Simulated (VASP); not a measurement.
# Hf7N (P6_3/mmc) in VASP: notebook

Runs on Hf7N. Level: PBE. Tasks: single point.

Program: VASP 6.6.1. These are calculated values, not measurements. Logs are shortened: lines on timing, memory, paths and dates and some standing lists are left out, and cuts for length are marked.

**1. The cell of the first run**

It takes space group P6_3/mmc (No. 194, hexagonal). Conventional cell: a = 3.209 Å, b = 3.209 Å, c = 35.810 Å, α = 90.00°, β = 90.00°, γ = 120.00°. Hf (site symmetry 3m) has 12 Hf at 3.13 to 3.21 Å within 4.1 Å. Within 4.1 Å of Hf (site symmetry -6m2) lie 12 Hf at 3.13 to 3.21 Å. Within 3.0 Å of Hf (site symmetry 3m) lie 3 N at 2.26 Å. Within 4.1 Å of Hf (site symmetry 3m) lie 12 Hf at 3.14 to 3.21 Å. Within 3.0 Å of N (site symmetry -3m) lie 6 Hf at 2.26 Å.

**2. Single point, PBE**

File INCAR:

```
SYSTEM = Hf7N
PREC = Accurate ; ENCUT = 520
EDIFF = 1E-6 ; ISMEAR = 0
SIGMA = 0.1 ; LREAL = Auto
LASPH = .TRUE. ; NELM = 100
ALGO = Normal ; ISIF = 2
LWAVE = .FALSE. ; LCHARG = .FALSE.
GGA = PE ; NBANDS = 89
```

File KPOINTS:

```
Automatic mesh
0
G
  12 12 1
  0 0 0
```

File POSCAR:

```
Hf7N
1.0
    3.2090078834      0.0000000000      0.0000000000
   -1.6045039417      2.7790823479      0.0000000000
    0.0000000000      0.0000000000     35.8101762156
Hf N
14 2
Direct
    0.3333333333      0.6666666667      0.1793962753
    0.6666666667      0.3333333333      0.2500000000
    0.3333333333      0.6666666667      0.3206037247
    0.6666666667      0.3333333333      0.9636415202
    0.3333333333      0.6666666667      0.0363584798
    0.3333333333      0.6666666667      0.8915028120
    0.6666666667      0.3333333333      0.1084971880
    0.3333333333      0.6666666667      0.4636415202
    0.6666666667      0.3333333333      0.5363584798
    0.6666666667      0.3333333333      0.3915028120
    0.3333333333      0.6666666667      0.6084971880
    0.6666666667      0.3333333333      0.6793962753
    0.3333333333      0.6666666667      0.7500000000
    0.6666666667      0.3333333333      0.8206037247
    0.0000000000      0.0000000000      0.0000000000
    0.0000000000      0.0000000000      0.5000000000
```

Potentials or basis: VASP PAW PBE potentials, release 64 (Hf_pv, N).

Command:

```
$ cat potpaw_PBE.64/Hf_pv/POTCAR potpaw_PBE.64/N/POTCAR > POTCAR
$ mpirun -np 1 vasp_std > vasp.out
```

OUTCAR:

```text
SYSTEM = Hf7N
   PREC = Accurate
   ENCUT = 520
   EDIFF = 1E-6
   ISMEAR = 0
   LREAL = Auto
   LASPH = .TRUE.
   NELM = 100
   ISIF = 2
   GGA = PE

 ion  position               nearest neighbor table
   1  0.333  0.667  0.179-   2 3.13   2 3.13   2 3.13   7 3.14   7 3.14   7 3.14
   2  0.667  0.333  0.250-   1 3.13   3 3.13   1 3.13   3 3.13   1 3.13   3 3.13
   3  0.333  0.667  0.321-   2 3.13   2 3.13   2 3.13  10 3.14  10 3.14  10 3.14
   4  0.667  0.333  0.964-  15 2.26  15 2.26  15 2.26   6 3.18   6 3.18   6 3.18   5 3.20   5 3.20
                             5 3.20
   5  0.333  0.667  0.036-  15 2.26  15 2.26  15 2.26   7 3.18   7 3.18   7 3.18   4 3.20   4 3.20
                             4 3.20
   6  0.333  0.667  0.892-  14 3.14  14 3.14  14 3.14   4 3.18   4 3.18   4 3.18
   7  0.667  0.333  0.108-   1 3.14   1 3.14   1 3.14   5 3.18   5 3.18   5 3.18
   8  0.333  0.667  0.464-  16 2.26  16 2.26  16 2.26  10 3.18  10 3.18  10 3.18   9 3.20   9 3.20
                             9 3.20
   9  0.667  0.333  0.536-  16 2.26  16 2.26  16 2.26  11 3.18  11 3.18  11 3.18   8 3.20   8 3.20
                             8 3.20
  10  0.667  0.333  0.392-   3 3.14   3 3.14   3 3.14   8 3.18   8 3.18   8 3.18
  11  0.333  0.667  0.608-  12 3.14  12 3.14  12 3.14   9 3.18   9 3.18   9 3.18
  12  0.667  0.333  0.679-  13 3.13  13 3.13  13 3.13  11 3.14  11 3.14  11 3.14
  13  0.333  0.667  0.750-  12 3.13  14 3.13  12 3.13  14 3.13  12 3.13  14 3.13
  14  0.667  0.333  0.821-  13 3.13  13 3.13  13 3.13   6 3.14   6 3.14   6 3.14
  15  0.000  0.000  0.000-   4 2.26   5 2.26   5 2.26   4 2.26   4 2.26   5 2.26
  16  0.000  0.000  0.500-   8 2.26   9 2.26   8 2.26   9 2.26   9 2.26   8 2.26

  LATTYP: Found a hexagonal cell.
 ALAT       =     3.2090078834
 C/A-ratio  =    11.1592671370

  Lattice vectors:

 A1 = (   3.2090078834,   0.0000000000,   0.0000000000)
 A2 = (  -1.6045039417,   2.7790823479,   0.0000000000)
 A3 = (   0.0000000000,   0.0000000000,  35.8101762156)

Analysis of symmetry for initial positions (statically):
=====================================================================
 Subroutine PRICEL returns:
 Original cell was already a primitive cell.

 Routine SETGRP: Setting up the symmetry group for a
 hexagonal supercell.

 Subroutine GETGRP returns: Found 24 space group operations
 (whereof 12 operations were pure point group operations)
 out of a pool of 24 trial point group operations.

The static configuration has the point symmetry D_3d.
 The point group associated with its full space group is D_6h.

Analysis of symmetry for dynamics (positions and initial velocities):
=====================================================================
 Subroutine PRICEL returns:
 Original cell was already a primitive cell.

 Routine SETGRP: Setting up the symmetry group for a
 hexagonal supercell.

 Subroutine GETGRP returns: Found 24 space group operations
 (whereof 12 operations were pure point group operations)
 out of a pool of 24 trial point group operations.

The dynamic configuration has the point symmetry D_3d.
 The point group associated with its full space group is D_6h.

 Subroutine INISYM returns: Found 24 space group operations
 (whereof 12 operations are pure point group operations),
 and found     1 'primitive' translations

----------------------------------------------------------------------------------------

                                     Primitive cell

  volume of cell :     319.3586

  direct lattice vectors                    reciprocal lattice vectors
     3.209007883  0.000000000  0.000000000     0.311622793  0.179915504  0.000000000
    -1.604503942  2.779082348  0.000000000     0.000000000  0.359831007  0.000000000
     0.000000000  0.000000000 35.810176216     0.000000000  0.000000000  0.027925023

  length of vectors
     3.209007883  3.209007883 35.810176216     0.359831007  0.359831007  0.027925023

  position of ions in fractional coordinates (direct lattice)
     0.333333333  0.666666667  0.179396275
     0.666666667  0.333333333  0.250000000
     0.333333333  0.666666667  0.320603725
     0.666666667  0.333333333  0.963641520
     0.333333333  0.666666667  0.036358480
     0.333333333  0.666666667  0.891502812
[... 8 lines left out ...]
     0.000000000  0.000000000  0.000000000
     0.000000000  0.000000000  0.500000000

  ion indices of the primitive-cell ions
   primitive index   ion index
                 1           1
                 2           2
                 3           3
                 4           4
                 5           5
                 6           6
[... 8 lines left out ...]
                15          15
                16          16

----------------------------------------------------------------------------------------

 KPOINTS: Automatic mesh

Automatic generation of k-mesh.
 Grid dimensions read from file:
 generate k-points for:   12   12    1

 Generating k-lattice:

  Cartesian coordinates                     Fractional coordinates (reciprocal lattice)
     0.025968566  0.014992959  0.000000000     0.083333333  0.000000000  0.000000000
     0.000000000  0.029985917  0.000000000     0.000000000  0.083333333  0.000000000
     0.000000000  0.000000000  0.027925023     0.000000000  0.000000000  1.000000000

  Length of vectors
     0.029985917  0.029985917  0.027925023

  Shift w.r.t. Gamma in fractional coordinates (k-lattice)
     0.000000000  0.000000000  0.000000000

 Subroutine IBZKPT returns following result:
 ===========================================

 Found     19 irreducible k-points:

 Following reciprocal coordinates:
            Coordinates               Weight
  0.000000  0.000000  0.000000      1.000000
  0.083333  0.000000  0.000000      6.000000
  0.166667  0.000000  0.000000      6.000000
  0.250000  0.000000  0.000000      6.000000
  0.333333  0.000000  0.000000      6.000000
  0.416667  0.000000  0.000000      6.000000
[... 11 lines left out ...]
  0.333333  0.250000  0.000000     12.000000
  0.333333  0.333333  0.000000      2.000000
   k-points           NKPTS =     19   k-points in BZ     NKDIM =     19   number of bands    NBANDS=     89
   number of dos      NEDOS =    301   number of ions     NIONS =     16
   total plane-waves  NPLWV = 155520
   dimension x,y,z NGX =    24 NGY =   24 NGZ =  270
   dimension x,y,z NGXF=    48 NGYF=   48 NGZF=  540
   ions per type =              14   2
   NGX,Y,Z   is equivalent  to a cutoff of  12.43, 12.43, 12.53 a.u.
   NGXF,Y,Z  is equivalent  to a cutoff of  24.87, 24.87, 25.07 a.u.
 SYSTEM =  Hf7N
   PREC   = accura    normal or accurate (medium, high low for compatibility)
   ISTART =      0    job   : 0-new  1-cont  2-samecut
   ICHARG =      2    charge: 1-file 2-atom 10-const
   ISPIN  =      1    spin polarized calculation?
   LNONCOLLINEAR =      F non collinear calculations
   LSORBIT =      F    spin-orbit coupling
   LASPH  =      T    aspherical Exc in radial PAW
   ENCUT  =  520.0 eV  38.22 Ry    6.18 a.u.   5.97  5.97 66.58*2*pi/ulx,y,z
   NELM   =    100;   NELMIN=  2; NELMDL= -5     # of ELM steps
   EDIFF  = 0.1E-05   stopping-criterion for ELM
   LREAL  =      T    real-space projection
   EDIFFG = 0.1E-04   stopping-criterion for IOM
   NSW    =      0    number of steps for IOM
   IBRION =     -1    ionic relax: 0-MD 1-quasi-New 2-CG
   NFREE  =      0    steps in history (QN), initial steepest desc. (CG)
   ISIF   =      2    stress and relaxation
   ISYM   =      2    0-nonsym 1-usesym 2-fastsym
   POTIM  = 0.5000    time-step for ionic-motion
   TEBEG  =    0.0;   TEEND  =   0.0 temperature during run
   PSTRESS=    0.0 pullay stress
   NELECT =     150.0000    total number of electrons
   NUPDOWN=      -1.0000    fix difference up-down
   EMIN   =  10.00;   EMAX   =-10.00  energy-range for DOS
   EFERMI =   0.00;   METHOD = LEGACY
   ISMEAR =     0;   SIGMA  =   0.10  broadening in eV -4-tet -1-fermi 0-gaus
   EFERMI_NEDOS =   21; number of points for ismear=-14 and -15
   IALGO  =     38    algorithm
   IMIX   =      4    mixing-type and parameters
     AMIX     =   0.40;   BMIX     =  1.00
     AMIX_MAG =   1.60;   BMIX_MAG =  1.00
  volume/ion in A,a.u.               =      19.96       134.70
  Fermi-wavevector in a.u.,A,eV,Ry     =   1.272562  2.404794 22.033474  1.619415
  Thomas-Fermi vector in A             =   2.405434
   LORBIT       =      0    0 simple, 1 ext, 2 COOP (PROOUT), +10 PAW based schemes
   GGA     = PE    functional components
   LHFCALC =     F    Hartree Fock is set to
   AEXX    =    0.0000 exact exchange contribution
   IVDW    =     0    specifies the selected vdW correction
   LEPSILON=     F    determine dielectric tensor
   LRPA    =     F    only Hartree local field effects (RPA)
 non-spin polarized calculation
 Gauss-broadening in eV      SIGMA  =   0.10
  energy-cutoff  :      520.00
  volume of cell :      319.36
 maximum number of plane-waves:      8682
 NGX is ok and might be reduce to    24

 number of electron     150.0000034 magnetization

 Free energy of the ion-electron system (eV)
  ---------------------------------------------------
  ext. energy  EPLUGINS =         0.00000000
  ---------------------------------------------------
  free energy    TOTEN  =      -162.82217374 eV

  energy without entropy =     -162.75296609  energy(sigma->0) =     -162.78756991

 E-fermi :   5.1669     XC(G=0): -11.4290

 val. band max:        5.1537208017   @ k =   0.3333   0.3333   0.0000
 cond. band min:       5.1758224338   @ k =   0.3333   0.0833   0.0000
 fundamental gap:      0.0221016321
 Fermi energy:         5.1669409266

 k-point     1 :       0.0000    0.0000    0.0000
  band No.  band energies     occupation
      1     -25.9706      2.00000
      2     -25.9630      2.00000
      3     -25.8662      2.00000
      4     -25.8361      2.00000
      5     -25.7125      2.00000
      6     -25.6355      2.00000
[... 1699 lines left out ...]
     86       5.4313      0.00019
     87       7.1590      0.00000
 [bands above 87 left out]

------------------------ aborting loop because EDIFF is reached ----------------------------------------

  FORCE on cell =-STRESS in cart. coord.  units (eV):
  Direction    XX          YY          ZZ          XY          YZ          ZX
  --------------------------------------------------------------------------------------
  -------------------------------------------------------------------------------------
  Total       -1.2833314     -1.2833314     -1.3272634      0.0000000      0.0000000     -0.0000000
  in kB       -6.4382932     -6.4382932     -6.6586938      0.0000000      0.0000000     -0.0000000
  external PRESSURE =      -6.5117601 kB  Pullay stress =       0.0000000 kB

 VOLUME and BASIS-vectors are now :
 -----------------------------------------------------------------------------
  energy-cutoff  :      520.00
  volume of cell :      319.36
      direct lattice vectors                 reciprocal lattice vectors
     3.209007883  0.000000000  0.000000000     0.311622793  0.179915504  0.000000000
    -1.604503942  2.779082348  0.000000000     0.000000000  0.359831007  0.000000000
     0.000000000  0.000000000 35.810176216     0.000000000  0.000000000  0.027925023

 POSITION                                       TOTAL-FORCE (eV/Angst)
 -----------------------------------------------------------------------------------
     -0.00000      1.85272      6.42421        -0.000000     -0.000000      0.001759
      1.60450      0.92636      8.95254         0.000000     -0.000000     -0.000000
     -0.00000      1.85272     11.48088        -0.000000     -0.000000     -0.001759
      1.60450      0.92636     34.50817        -0.000000      0.000000      0.086112
     -0.00000      1.85272      1.30200        -0.000000     -0.000000     -0.086112
     -0.00000      1.85272     31.92487         0.000000     -0.000000     -0.005287
[... 8 lines left out ...]
      0.00000      0.00000      0.00000        -0.000000      0.000000      0.000000
      0.00000      0.00000     17.90509        -0.000000      0.000000      0.000000
 -----------------------------------------------------------------------------------
    total drift:                                0.000000     -0.000000     -0.000000

  FREE ENERGIE OF THE ION-ELECTRON SYSTEM (eV)
  ---------------------------------------------------
  free  energy   TOTEN  =      -162.8221737387 eV

  energy  without entropy=     -162.7529660883  energy(sigma->0) =     -162.78756991
```

Wall time 37 min (1 thread of Intel Xeon Platinum 8488C (Sapphire Rapids), shared host); peak memory 0.61 GiB.

What came out:

```
Free energy            : -162.8222 eV
Pressure               : -0.7 GPa
Largest force          : 0.086 eV/Å
Band gap on the k mesh : zero (bands 75 and 76 overlap by 1.57 eV)
```

Forces in eV/Å, atoms in the order of the input:
```
Hf   0.000  0.000  0.002
Hf   0.000  0.000  0.000
Hf   0.000  0.000 -0.002
Hf   0.000  0.000  0.086
Hf   0.000  0.000 -0.086
Hf   0.000  0.000 -0.005
Hf   0.000  0.000  0.005
Hf   0.000  0.000  0.086
Hf   0.000  0.000 -0.086
Hf   0.000  0.000 -0.005
Hf   0.000  0.000  0.005
Hf   0.000  0.000  0.002
Hf   0.000  0.000  0.000
Hf   0.000  0.000 -0.002
N    0.000  0.000  0.000
N    0.000  0.000  0.000
```

Caveat: spin-orbit coupling is left out, which moves the levels of the heavy elements.

[end of part 1 of 2]

The gap in the log of VASP goes by the Fermi energy; the results here count the filled bands.